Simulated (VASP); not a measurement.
# Sn (Pm-3m) in VASP: further runs

Runs on Sn. Level: PBE. Tasks: electric field gradients.

All numbers are computed with VASP 6.6.1; they aren't measurements. Logs are shortened: lines on timing, memory, paths and dates and some standing lists are left out, and cuts for length are marked.

## 1. The cell of the first run

The structure is cubic, space group Pm-3m (No. 221). Conventional cell: a = 3.148 Å, b = 3.148 Å, c = 3.148 Å, α = 90.00°, β = 90.00°, γ = 90.00°. Within 4.1 Å of Sn (site symmetry m-3m) lie 6 Sn at 3.15 Å.

This isn't the form of Sn at room conditions, which is tetragonal (white tin).

## 2. Electric field gradients, PBE (31.19 Å³/atom)

Contents of INCAR:

```
PREC = Accurate
ENCUT = 400
EDIFF = 1E-8
ISMEAR = -1
SIGMA = 0.03
LREAL = F
LASPH = T
NELM = 120
ALGO = Normal
ISIF = 2
LWAVE = F
LCHARG = F
GGA = PE
LEFG = T
NBANDS = 13
GGA_COMPAT = F
```

Contents of KPOINTS:

```
regular mesh
0
Gamma
  14 14 14
```

Contents of POSCAR:

```
Sn
1.0
    3.1479527731      0.0000000000      0.0000000000
    0.0000000000      3.1479527731      0.0000000000
    0.0000000000      0.0000000000      3.1479527731
Sn
1
Direct
    0.0000000000      0.0000000000      0.0000000000
```

Potentials or basis: VASP PAW PBE potentials, release 64 (Sn_d).

Run with:

```sh
$ cat potpaw_PBE.64/Sn_d/POTCAR > POTCAR
$ mpirun -np 1 vasp_std > vasp.out
```

OUTCAR:

```text
PREC = Accurate
   ENCUT = 400
   EDIFF = 1E-8
   ISMEAR = -1
   LREAL = F
   LASPH = T
   NELM = 120
   ISIF = 2
   GGA = PE

 ion  position               nearest neighbor table
   1  0.000  0.000  0.000-

  LATTYP: Found a simple cubic cell.
 ALAT       =     3.1479527731

  Lattice vectors:

 A1 = (   3.1479527731,   0.0000000000,   0.0000000000)
 A2 = (   0.0000000000,   3.1479527731,   0.0000000000)
 A3 = (   0.0000000000,   0.0000000000,   3.1479527731)

Analysis of symmetry for initial positions (statically):
=====================================================================
 Subroutine PRICEL returns:
 Original cell was already a primitive cell.

 Routine SETGRP: Setting up the symmetry group for a
 simple cubic supercell.

 Subroutine GETGRP returns: Found 48 space group operations
 (whereof 48 operations were pure point group operations)
 out of a pool of 48 trial point group operations.

The static configuration has the point symmetry O_h .

Analysis of symmetry for dynamics (positions and initial velocities):
=====================================================================
 Subroutine PRICEL returns:
 Original cell was already a primitive cell.

 Routine SETGRP: Setting up the symmetry group for a
 simple cubic supercell.

 Subroutine GETGRP returns: Found 48 space group operations
 (whereof 48 operations were pure point group operations)
 out of a pool of 48 trial point group operations.

The dynamic configuration has the point symmetry O_h .

 Subroutine INISYM returns: Found 48 space group operations
 (whereof 48 operations are pure point group operations),
 and found     1 'primitive' translations

----------------------------------------------------------------------------------------

                                     Primitive cell

  volume of cell :      31.1950

  direct lattice vectors                    reciprocal lattice vectors
     3.147952773  0.000000000  0.000000000     0.317666773  0.000000000  0.000000000
     0.000000000  3.147952773  0.000000000     0.000000000  0.317666773  0.000000000
     0.000000000  0.000000000  3.147952773     0.000000000  0.000000000  0.317666773

  length of vectors
     3.147952773  3.147952773  3.147952773     0.317666773  0.317666773  0.317666773

  position of ions in fractional coordinates (direct lattice)
     0.000000000  0.000000000  0.000000000

  ion indices of the primitive-cell ions
   primitive index   ion index
                 1           1

----------------------------------------------------------------------------------------

 KPOINTS: regular mesh

Automatic generation of k-mesh.
 Grid dimensions read from file:
 generate k-points for:   14   14   14

 Generating k-lattice:

  Cartesian coordinates                     Fractional coordinates (reciprocal lattice)
     0.022690484  0.000000000  0.000000000     0.071428571  0.000000000  0.000000000
     0.000000000  0.022690484  0.000000000     0.000000000  0.071428571  0.000000000
     0.000000000  0.000000000  0.022690484     0.000000000  0.000000000  0.071428571

  Length of vectors
     0.022690484  0.022690484  0.022690484

  Shift w.r.t. Gamma in fractional coordinates (k-lattice)
     0.000000000  0.000000000  0.000000000

 Subroutine IBZKPT returns following result:
 ===========================================

 Found    120 irreducible k-points:

 Following reciprocal coordinates:
            Coordinates               Weight
  0.000000  0.000000  0.000000      1.000000
  0.071429  0.000000  0.000000      6.000000
  0.142857  0.000000  0.000000      6.000000
  0.214286  0.000000  0.000000      6.000000
  0.285714  0.000000  0.000000      6.000000
  0.357143  0.000000  0.000000      6.000000
[... 16 lines left out ...]
  0.285714  0.214286  0.000000     24.000000
  0.357143  0.214286  0.000000     24.000000
 [... further k-points ...]
   k-points           NKPTS =    120   k-points in BZ     NKDIM =    120   number of bands    NBANDS=     13
   number of dos      NEDOS =    301   number of ions     NIONS =      1
   total plane-waves  NPLWV =  13824
   dimension x,y,z NGX =    24 NGY =   24 NGZ =   24
   dimension x,y,z NGXF=    48 NGYF=   48 NGZF=   48
   ions per type =               1
   NGX,Y,Z   is equivalent  to a cutoff of  12.67, 12.67, 12.67 a.u.
   NGXF,Y,Z  is equivalent  to a cutoff of  25.35, 25.35, 25.35 a.u.
 SYSTEM =  unknown system
   PREC   = accura    normal or accurate (medium, high low for compatibility)
   ISTART =      0    job   : 0-new  1-cont  2-samecut
   ICHARG =      2    charge: 1-file 2-atom 10-const
   ISPIN  =      1    spin polarized calculation?
   LNONCOLLINEAR =      F non collinear calculations
   LSORBIT =      F    spin-orbit coupling
   LASPH  =      T    aspherical Exc in radial PAW
   ENCUT  =  400.0 eV  29.40 Ry    5.42 a.u.   5.13  5.13  5.13*2*pi/ulx,y,z
   NELM   =    120;   NELMIN=  2; NELMDL= -5     # of ELM steps
   EDIFF  = 0.1E-07   stopping-criterion for ELM
   LREAL  =      F    real-space projection
   EDIFFG = 0.1E-06   stopping-criterion for IOM
   NSW    =      0    number of steps for IOM
   IBRION =     -1    ionic relax: 0-MD 1-quasi-New 2-CG
   NFREE  =      0    steps in history (QN), initial steepest desc. (CG)
   ISIF   =      2    stress and relaxation
   ISYM   =      2    0-nonsym 1-usesym 2-fastsym
   POTIM  = 0.5000    time-step for ionic-motion
   TEBEG  =    0.0;   TEEND  =   0.0 temperature during run
   PSTRESS=    0.0 pullay stress
   NELECT =      14.0000    total number of electrons
   NUPDOWN=      -1.0000    fix difference up-down
   EMIN   =  10.00;   EMAX   =-10.00  energy-range for DOS
   EFERMI =   0.00;   METHOD = LEGACY
   ISMEAR =    -1;   SIGMA  =   0.03  broadening in eV -4-tet -1-fermi 0-gaus
   EFERMI_NEDOS =   21; number of points for ismear=-14 and -15
   IALGO  =     38    algorithm
   IMIX   =      4    mixing-type and parameters
     AMIX     =   0.40;   BMIX     =  1.00
     AMIX_MAG =   1.60;   BMIX_MAG =  1.00
  volume/ion in A,a.u.               =      31.19       210.51
  Fermi-wavevector in a.u.,A,eV,Ry     =   1.253399  2.368580 21.374872  1.571009
  Thomas-Fermi vector in A             =   2.387254
   LORBIT       =      0    0 simple, 1 ext, 2 COOP (PROOUT), +10 PAW based schemes
   GGA     = PE    functional components
   LHFCALC =     F    Hartree Fock is set to
   AEXX    =    0.0000 exact exchange contribution
   IVDW    =     0    specifies the selected vdW correction
   LEPSILON=     F    determine dielectric tensor
   LRPA    =     F    only Hartree local field effects (RPA)
 non-spin polarized calculation
  energy-cutoff  :      400.00
  volume of cell :       31.19
 maximum number of plane-waves:       587
 NGX is ok and might be reduce to    24
   NGX = 11   NGY = 11   NGZ = 11

 number of electron      13.9999991 magnetization

 Free energy of the ion-electron system (eV)
  ---------------------------------------------------
  ext. energy  EPLUGINS =         0.00000000
  ---------------------------------------------------
  free energy    TOTEN  =        -3.76257886 eV

  energy without entropy =       -3.76092111  energy(sigma->0) =       -3.76174999

 E-fermi :   6.2173     XC(G=0):  -9.6198

 val. band max:        6.1865387831   @ k =   0.3571   0.3571   0.2857
 cond. band min:       6.2916165625   @ k =   0.3571   0.3571   0.2143
 fundamental gap:      0.1050777794
 Fermi energy:         6.2172933656

 k-point     1 :       0.0000    0.0000    0.0000
  band No.  band energies     occupation
      1     -15.2185      2.00000
      2     -15.2185      2.00000
      3     -14.9158      2.00000
      4     -14.9158      2.00000
      5     -14.9158      2.00000
      6      -3.9288      2.00000
      7      11.3255      0.00000
      8      11.3255      0.00000
      9      11.3255      0.00000
     10      14.6435      0.00000
     11      14.6435      0.00000
     12      15.6830      0.00000
     13      25.8215      0.00000

 k-point     2 :       0.0714    0.0000    0.0000
  band No.  band energies     occupation
      1     -15.2178      2.00000
      2     -15.2063      2.00000
      3     -14.9196      2.00000
      4     -14.9196      2.00000
      5     -14.9154      2.00000
      6      -3.8530      2.00000
      7      10.3175      0.00000
      8      11.4049      0.00000
      9      11.4049      0.00000
     10      14.7034      0.00000
     11      15.1870      0.00000
[... 339 lines left out ...]
 k-point    24 :       0.3571    0.2143    0.0000
  band No.  band energies     occupation
      1     -15.1469      2.00000
      2     -15.0183      2.00000
      3     -14.9760      2.00000
      4     -14.9733      2.00000
      5     -14.9402      2.00000
      6      -1.4556      2.00000
      7       4.3588      2.00000
      8       8.5199      0.00000
      9      13.7054      0.00000
     10      14.4022      0.00000
     11      17.1072      0.00000
     12      20.5171      0.00000
     13      20.9618      0.00000

 [... further k-points ...]

------------------------ aborting loop because EDIFF is reached ----------------------------------------

  FORCE on cell =-STRESS in cart. coord.  units (eV):
  Direction    XX          YY          ZZ          XY          YZ          ZX
  --------------------------------------------------------------------------------------
  -------------------------------------------------------------------------------------
  Total       -0.4686035     -0.4686035     -0.4686035      0.0000000      0.0000000      0.0000000
  in kB      -24.0675255    -24.0675255    -24.0675255      0.0000000      0.0000000      0.0000000
  external PRESSURE =     -24.0675255 kB  Pullay stress =       0.0000000 kB

 VOLUME and BASIS-vectors are now :
 -----------------------------------------------------------------------------
  energy-cutoff  :      400.00
  volume of cell :       31.19
      direct lattice vectors                 reciprocal lattice vectors
     3.147952773  0.000000000  0.000000000     0.317666773  0.000000000  0.000000000
     0.000000000  3.147952773  0.000000000     0.000000000  0.317666773  0.000000000
     0.000000000  0.000000000  3.147952773     0.000000000  0.000000000  0.317666773

 POSITION                                       TOTAL-FORCE (eV/Angst)
 -----------------------------------------------------------------------------------
      0.00000      0.00000      0.00000         0.000000      0.000000      0.000000
 -----------------------------------------------------------------------------------
    total drift:                                0.000000     -0.000000      0.000000

  FREE ENERGIE OF THE ION-ELECTRON SYSTEM (eV)
  ---------------------------------------------------
  free  energy   TOTEN  =        -3.7625788635 eV

  energy  without entropy=       -3.7609211111  energy(sigma->0) =       -3.76174999

 Electric field gradients (V/A^2)
---------------------------------------------------------------------
 ion       V_xx      V_yy      V_zz      V_xy      V_xz      V_yz
---------------------------------------------------------------------
   1      -0.000    -0.000     0.000    -0.000    -0.000    -0.000
---------------------------------------------------------------------

 Electric field gradients after diagonalization (V/A^2)
 (convention: |V_zz| > |V_xx| > |V_yy|)
----------------------------------------------------------------------
 ion       V_xx      V_yy      V_zz     asymmetry (V_yy - V_xx)/ V_zz
----------------------------------------------------------------------
   1      -0.000    -0.000     0.000       0.026
----------------------------------------------------------------------

           NMR quadrupolar parameters

 Cq : quadrupolar parameter    Cq=e*Q*V_zz/h
 eta: asymmetry parameters     (V_yy - V_xx)/ V_zz
 Q  : nuclear electric quadrupole moment in mb (millibarn)
----------------------------------------------------------------------
 ion       Cq(MHz)       eta       Q (mb)
----------------------------------------------------------------------
   1       0.000       0.026       1.000
----------------------------------------------------------------------
```

Run time: 18 s. Hardware: 1 thread of Intel Xeon 8481C, shared host; peak memory 0.16 GiB.

Results:

- Free energy: -3.7626 eV
- Pressure: -2.4 GPa
- Band gap on the k mesh: zero (bands 7 and 8 overlap by 6.97 eV)
- Largest electric field gradient by atom: under 0.05 V/Å² on every atom

Caveat: spin-orbit coupling is left out, which moves the levels of the heavy elements.

## 3. Electric field gradients, PBE (28.84 Å³/atom)

This run uses another cell than the first one, of 28.84 Å³/atom.

Contents of INCAR:

```
PREC = Accurate ; ENCUT = 400
EDIFF = 1E-8 ; ISMEAR = -1
SIGMA = 0.03 ; LREAL = F
LASPH = T ; NELM = 120
ALGO = Normal ; ISIF = 2
LWAVE = F ; LCHARG = F
GGA = PE ; LEFG = T
NBANDS = 13 ; GGA_COMPAT = F
```

Contents of KPOINTS:

```
Automatic mesh
0
Gamma
  14 14 14
```

Contents of POSCAR:

```
Sn
1.0
    3.0666787117      0.0000000000      0.0000000000
    0.0000000000      3.0666787117      0.0000000000
    0.0000000000      0.0000000000      3.0666787117
Sn
1
Direct
    0.0000000000      0.0000000000      0.0000000000
```

Potentials or basis: VASP PAW PBE potentials, release 64 (Sn_d).

Run with:

```sh
$ cat potpaw_PBE.64/Sn_d/POTCAR > POTCAR
$ mpirun -np 1 vasp_std > vasp.out
```

OUTCAR:

```text
PREC = Accurate
   ENCUT = 400
   EDIFF = 1E-8
   ISMEAR = -1
   LREAL = F
   LASPH = T
   NELM = 120
   ISIF = 2
   GGA = PE

 ion  position               nearest neighbor table
   1  0.000  0.000  0.000-

  LATTYP: Found a simple cubic cell.
 ALAT       =     3.0666787117

  Lattice vectors:

 A1 = (   3.0666787117,   0.0000000000,   0.0000000000)
 A2 = (   0.0000000000,   3.0666787117,   0.0000000000)
 A3 = (   0.0000000000,   0.0000000000,   3.0666787117)

Analysis of symmetry for initial positions (statically):
=====================================================================
 Subroutine PRICEL returns:
 Original cell was already a primitive cell.

 Routine SETGRP: Setting up the symmetry group for a
 simple cubic supercell.

 Subroutine GETGRP returns: Found 48 space group operations
 (whereof 48 operations were pure point group operations)
 out of a pool of 48 trial point group operations.

The static configuration has the point symmetry O_h .

Analysis of symmetry for dynamics (positions and initial velocities):
=====================================================================
 Subroutine PRICEL returns:
 Original cell was already a primitive cell.

 Routine SETGRP: Setting up the symmetry group for a
 simple cubic supercell.

 Subroutine GETGRP returns: Found 48 space group operations
 (whereof 48 operations were pure point group operations)
 out of a pool of 48 trial point group operations.

The dynamic configuration has the point symmetry O_h .

 Subroutine INISYM returns: Found 48 space group operations
 (whereof 48 operations are pure point group operations),
[... 160 lines left out ...]
     11      15.8195      0.00000
     12      17.1619      0.00000
     13      27.2101      0.00000
[... 354 lines left out ...]
  band No.  band energies     occupation
      1     -14.3428      2.00000
      2     -14.1807      2.00000
      3     -14.1258      2.00000
      4     -14.1252      2.00000
      5     -14.0794      2.00000
      6      -0.8834      2.00000
      7       5.0550      2.00000
      8       9.5627      0.00000
      9      15.1539      0.00000
     10      15.5180      0.00000
     11      18.3812      0.00000
     12      21.8924      0.00000
     13      22.4528      0.00000

 [... further k-points ...]

------------------------ aborting loop because EDIFF is reached ----------------------------------------

  FORCE on cell =-STRESS in cart. coord.  units (eV):
  Direction    XX          YY          ZZ          XY          YZ          ZX
  --------------------------------------------------------------------------------------
  -------------------------------------------------------------------------------------
  Total        0.1640706      0.1640706      0.1640706      0.0000000      0.0000000     -0.0000000
  in kB        9.1145793      9.1145793      9.1145793      0.0000000      0.0000000     -0.0000000
  external PRESSURE =       9.1145793 kB  Pullay stress =       0.0000000 kB

 VOLUME and BASIS-vectors are now :
 -----------------------------------------------------------------------------
  energy-cutoff  :      400.00
  volume of cell :       28.84
      direct lattice vectors                 reciprocal lattice vectors
     3.066678712  0.000000000  0.000000000     0.326085676  0.000000000  0.000000000
     0.000000000  3.066678712  0.000000000     0.000000000  0.326085676  0.000000000
     0.000000000  0.000000000  3.066678712     0.000000000  0.000000000  0.326085676

 POSITION                                       TOTAL-FORCE (eV/Angst)
 -----------------------------------------------------------------------------------
      0.00000      0.00000      0.00000         0.000000      0.000000      0.000000
 -----------------------------------------------------------------------------------
    total drift:                                0.000000      0.000000      0.000000

  FREE ENERGIE OF THE ION-ELECTRON SYSTEM (eV)
  ---------------------------------------------------
  free  energy   TOTEN  =        -3.7744296060 eV

  energy  without entropy=       -3.7727108634  energy(sigma->0) =       -3.77357023

 Electric field gradients (V/A^2)
---------------------------------------------------------------------
 ion       V_xx      V_yy      V_zz      V_xy      V_xz      V_yz
---------------------------------------------------------------------
   1       0.000     0.000    -0.000    -0.000    -0.000     0.000
---------------------------------------------------------------------

 Electric field gradients after diagonalization (V/A^2)
 (convention: |V_zz| > |V_xx| > |V_yy|)
----------------------------------------------------------------------
 ion       V_xx      V_yy      V_zz     asymmetry (V_yy - V_xx)/ V_zz
----------------------------------------------------------------------
   1      -0.000     0.000     0.000       1.460
----------------------------------------------------------------------

           NMR quadrupolar parameters

 Cq : quadrupolar parameter    Cq=e*Q*V_zz/h
 eta: asymmetry parameters     (V_yy - V_xx)/ V_zz
 Q  : nuclear electric quadrupole moment in mb (millibarn)
----------------------------------------------------------------------
 ion       Cq(MHz)       eta       Q (mb)
----------------------------------------------------------------------
   1       0.000       1.460       1.000
----------------------------------------------------------------------
```

stdout:

```text
POSCAR found type information on POSCAR Sn
 POSCAR found :  1 types and       1 ions
 scaLAPACK will be used
 LDA part: xc-table for (Slater+PW92), standard interpolation
 POSCAR, INCAR and KPOINTS ok, starting setup
 FFT: planning ... GRIDC
 FFT: planning ... GRID_SOFT
 FFT: planning ... GRID
 WAVECAR not read
 entering main loop
ion   1
```

It took 20 s on 1 thread of Intel Xeon (Emerald Rapids), shared host; peak memory 0.14 GiB.

Results:

```
Free energy                             : -3.7744 eV
Pressure                                : 0.9 GPa
Band gap on the k mesh                  : zero (bands 7 and 8 overlap by 7.49 eV)
Largest electric field gradient by atom : under 0.05 V/Å² on every atom
```

Caveat: spin-orbit coupling is left out, which moves the levels of the heavy elements.

(Part 1 of 2 ends here.)

The gap in the log of VASP goes by the Fermi energy; the results here count the filled bands.